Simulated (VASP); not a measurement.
# CrAgRh2 (R-3m) in VASP: single point with r2SCAN

Aim: the single point of CrAgRh2 with r2SCAN.

Everything below comes from runs of VASP 6.6.1. Logs are shortened: lines on timing, memory, paths and dates and some standing lists are left out, and cuts for length are marked.

### Step 1. The cell of the first run

The structure is trigonal, space group R-3m (No. 166). Conventional cell: a = 3.242 Å, b = 3.242 Å, c = 20.103 Å, α = 90.00°, β = 90.00°, γ = 120.00°. Within 2.9 Å of Cr (site symmetry -3m) lie 6 Rh at 2.17 Å. Rh (site symmetry 3m) has 3 Cr at 2.17 Å and 1 Ag at 2.25 Å and 3 Rh at 2.89 Å within 2.9 Å. Ag (site symmetry -3m) has 2 Rh at 2.25 Å within 3.0 Å.

### Step 2. Single point, r2SCAN

POSCAR reads:

```
CrAgRh2
1.0
    3.2419230000      0.0000000000      0.0000000000
   -1.6209620000      2.8075920000      0.0000000000
    0.0000000000     -1.8717250000      6.7010610000
Cr Rh Ag
1 2 1
Direct
    0.5000000000      0.0000000000      0.5000000000
    0.1119000000      0.2238000000      0.3357000000
    0.8881000000      0.7762000000      0.6643000000
    0.0000000000      0.0000000000      0.0000000000
```

INCAR.step1 reads:

```
PREC = Accurate
ENCUT = 520
ISMEAR = -1
SIGMA = 0.1
LREAL = False
LASPH = True
NELM = 60
NBANDS = 34
GGA = PE
ALGO = Normal
EDIFF = 1E-4
LWAVE = True
LCHARG = False
```

INCAR.step2 reads:

```
PREC = Accurate
ENCUT = 520
EDIFF = 1E-6
ISMEAR = -1
SIGMA = 0.1
LREAL = False
LASPH = True
NELM = 60
ALGO = Normal
ISIF = 2
LWAVE = False
LCHARG = False
METAGGA = R2SCAN
LMIXTAU = True
NBANDS = 34
ISTART = 1
```

KPOINTS reads:

```
Automatic mesh
0
Gamma
  10 10 10
```

Potentials or basis: VASP PAW PBE potentials, release 64 (Cr_pv, Rh_pv, Ag).

On the command line:

```
$ cat potpaw_PBE.64/Cr_pv/POTCAR potpaw_PBE.64/Rh_pv/POTCAR potpaw_PBE.64/Ag/POTCAR > POTCAR
$ cp INCAR.step1 INCAR
$ mpirun -np 1 vasp_std > vasp.out
$ cp INCAR.step2 INCAR
$ mpirun -np 1 vasp_std > vasp.out
```

OUTCAR:

```text
PREC = Accurate
   ENCUT = 520
   EDIFF = 1E-6
   ISMEAR = -1
   LREAL = False
   LASPH = True
   NELM = 60
   ISIF = 2
   METAGGA = R2SCAN
   ISTART = 1

 ion  position               nearest neighbor table
   1  0.500  0.000  0.500-   2 2.17   3 2.17   3 2.17   2 2.17   2 2.17   3 2.17
   2  0.112  0.224  0.336-   1 2.17   1 2.17   1 2.17   4 2.25   3 2.89   3 2.89   3 2.89
   3  0.888  0.776  0.664-   1 2.17   1 2.17   1 2.17   4 2.25   2 2.89   2 2.89   2 2.89
   4  0.000  0.000  0.000-   2 2.25   3 2.25

  LATTYP: Found a trigonal (rhomboedric) cell.
 ALAT       =     6.9575558476
 COS(alpha) =     0.8914416809

  Lattice vectors:

 A1 = (  -1.6209620000,   0.9358670000,   6.7010610000)
 A2 = (   0.0000000000,  -1.8717250000,   6.7010610000)
 A3 = (   1.6209610000,   0.9358670000,   6.7010610000)

Analysis of symmetry for initial positions (statically):
=====================================================================
 Subroutine PRICEL returns:
 Original cell was already a primitive cell.

 Routine SETGRP: Setting up the symmetry group for a
 trigonal (rhombohedral) supercell.

 Subroutine GETGRP returns: Found 12 space group operations
 (whereof 12 operations were pure point group operations)
 out of a pool of 12 trial point group operations.

The static configuration has the point symmetry D_3d.

Analysis of symmetry for dynamics (positions and initial velocities):
=====================================================================
 Subroutine PRICEL returns:
 Original cell was already a primitive cell.

 Routine SETGRP: Setting up the symmetry group for a
 trigonal (rhombohedral) supercell.

 Subroutine GETGRP returns: Found 12 space group operations
 (whereof 12 operations were pure point group operations)
 out of a pool of 12 trial point group operations.

The dynamic configuration has the point symmetry D_3d.

 Subroutine INISYM returns: Found 12 space group operations
 (whereof 12 operations are pure point group operations),
 and found     1 'primitive' translations

----------------------------------------------------------------------------------------

                                     Primitive cell

  volume of cell :      60.9930

  direct lattice vectors                    reciprocal lattice vectors
[... 82 lines left out ...]
   PREC   = accura    normal or accurate (medium, high low for compatibility)
   ISTART =      1    job   : 0-new  1-cont  2-samecut
   ICHARG =      0    charge: 1-file 2-atom 10-const
   ISPIN  =      1    spin polarized calculation?
   LNONCOLLINEAR =      F non collinear calculations
   LSORBIT =      F    spin-orbit coupling
   LASPH  =      T    aspherical Exc in radial PAW
   ENCUT  =  520.0 eV  38.22 Ry    6.18 a.u.   6.03  6.03 12.94*2*pi/ulx,y,z
   NELM   =     60;   NELMIN=  2; NELMDL=  0     # of ELM steps
   EDIFF  = 0.1E-05   stopping-criterion for ELM
   LREAL  =      F    real-space projection
   EDIFFG = 0.1E-04   stopping-criterion for IOM
   NSW    =      0    number of steps for IOM
   IBRION =     -1    ionic relax: 0-MD 1-quasi-New 2-CG
   NFREE  =      0    steps in history (QN), initial steepest desc. (CG)
   ISIF   =      2    stress and relaxation
   ISYM   =      2    0-nonsym 1-usesym 2-fastsym
   POTIM  = 0.5000    time-step for ionic-motion
   TEBEG  =    0.0;   TEEND  =   0.0 temperature during run
   PSTRESS=    0.0 pullay stress
   NELECT =      53.0000    total number of electrons
   NUPDOWN=      -1.0000    fix difference up-down
   EMIN   =  10.00;   EMAX   =-10.00  energy-range for DOS
   EFERMI =   0.00;   METHOD = LEGACY
   ISMEAR =    -1;   SIGMA  =   0.10  broadening in eV -4-tet -1-fermi 0-gaus
   EFERMI_NEDOS =   21; number of points for ismear=-14 and -15
   IALGO  =     38    algorithm
   IMIX   =      4    mixing-type and parameters
     AMIX     =   0.40;   BMIX     =  1.00
     AMIX_MAG =   1.60;   BMIX_MAG =  1.00
  volume/ion in A,a.u.               =      15.25       102.90
  Fermi-wavevector in a.u.,A,eV,Ry     =   1.562212  2.952153 33.205114  2.440507
  Thomas-Fermi vector in A             =   2.665164
   LORBIT       =      0    0 simple, 1 ext, 2 COOP (PROOUT), +10 PAW based schemes
   METAGGA = R2SCAN    functional components
   LHFCALC =     F    Hartree Fock is set to
   AEXX    =    0.0000 exact exchange contribution
   IVDW    =     0    specifies the selected vdW correction
   LEPSILON=     F    determine dielectric tensor
   LRPA    =     F    only Hartree local field effects (RPA)
 non-spin polarized calculation
  energy-cutoff  :      520.00
  volume of cell :       60.99
 maximum number of plane-waves:      1662
   NGX = 13   NGY = 13   NGZ = 25

 number of electron      53.0000009 magnetization

 Free energy of the ion-electron system (eV)
  ---------------------------------------------------
  ext. energy  EPLUGINS =         0.00000000
  ---------------------------------------------------
  free energy    TOTEN  =       -78.99156097 eV

  energy without entropy =      -78.91094597  energy(sigma->0) =      -78.95125347

 E-fermi :   9.5414     XC(G=0): -13.4381

 val. band max:        9.5274241665   @ k =  -0.4000   0.2000  -0.0000
 cond. band min:       9.5429778515   @ k =   0.1000   0.1000   0.1000
 fundamental gap:      0.0155536851
 Fermi energy:         9.5413513573

 k-point     1 :       0.0000    0.0000    0.0000
  band No.  band energies     occupation
      1     -38.8900      2.00000
      2     -38.8488      2.00000
      3     -38.8487      2.00000
      4     -38.7562      2.00000
      5     -38.7562      2.00000
      6     -38.7394      2.00000
[... 877 lines left out ...]
     33      13.0304      0.00000
     34      15.6719      0.00000

 [... further k-points ...]
[... 5 lines left out ...]
  --------------------------------------------------------------------------------------
  -------------------------------------------------------------------------------------
  Total       11.0788405     11.0788746     35.1863362     -0.0000020      0.0000158     -0.0000018
  in kB      291.0212010    291.0220976    924.2817259     -0.0000518      0.0004138     -0.0000460
  external PRESSURE =     502.1083415 kB  Pullay stress =       0.0000000 kB

 VOLUME and BASIS-vectors are now :
 -----------------------------------------------------------------------------
  energy-cutoff  :      520.00
  volume of cell :       60.99
      direct lattice vectors                 reciprocal lattice vectors
     3.241923000  0.000000000  0.000000000     0.308458899  0.178088609  0.049743302
    -1.620962000  2.807592000  0.000000000     0.000000000  0.356177108  0.099486574
     0.000000000 -1.871725000  6.701061000     0.000000000  0.000000000  0.149230100

 POSITION                                       TOTAL-FORCE (eV/Angst)
 -----------------------------------------------------------------------------------
      1.62096     -0.93586      3.35053        -0.000000      0.000000      0.000000
     -0.00000      0.00000      2.24955         0.000000     -0.000000     -0.270058
      1.62096      0.93587      4.45151        -0.000000      0.000000      0.270058
      0.00000      0.00000      0.00000         0.000000     -0.000000      0.000000
 -----------------------------------------------------------------------------------
    total drift:                                0.000000      0.000000     -0.000000

  FREE ENERGIE OF THE ION-ELECTRON SYSTEM (eV)
  ---------------------------------------------------
  free  energy   TOTEN  =       -78.9915609698 eV

  energy  without entropy=      -78.9109459715  energy(sigma->0) =      -78.95125347
```

Run time: 4.2 min. Hardware: 1 thread of Intel Xeon 6975P-C (Granite Rapids), shared host; peak memory 0.35 GiB.

Results:

| Quantity | Value |
| --- | --- |
| Free energy | -78.9916 eV |
| Pressure | 50.2 GPa |
| Largest force | 0.270 eV/Å |
| Band gap on the k mesh | zero (an odd number of electrons rules out a gap without spin polarisation) |

Forces in eV/Å, atoms in the order of the input:
```
Cr   0.000  0.000  0.000
Rh   0.000  0.000 -0.270
Rh   0.000  0.000  0.270
Ag   0.000  0.000  0.000
```

Caveat: the stress differs along the axes, from 29 to 92 GPa; the PAW data sets were made with another functional, which shifts forces and pressure a little; the run has no spin polarisation. Spin polarisation is off, so any magnetic state and its effect on volume and gap are missing.
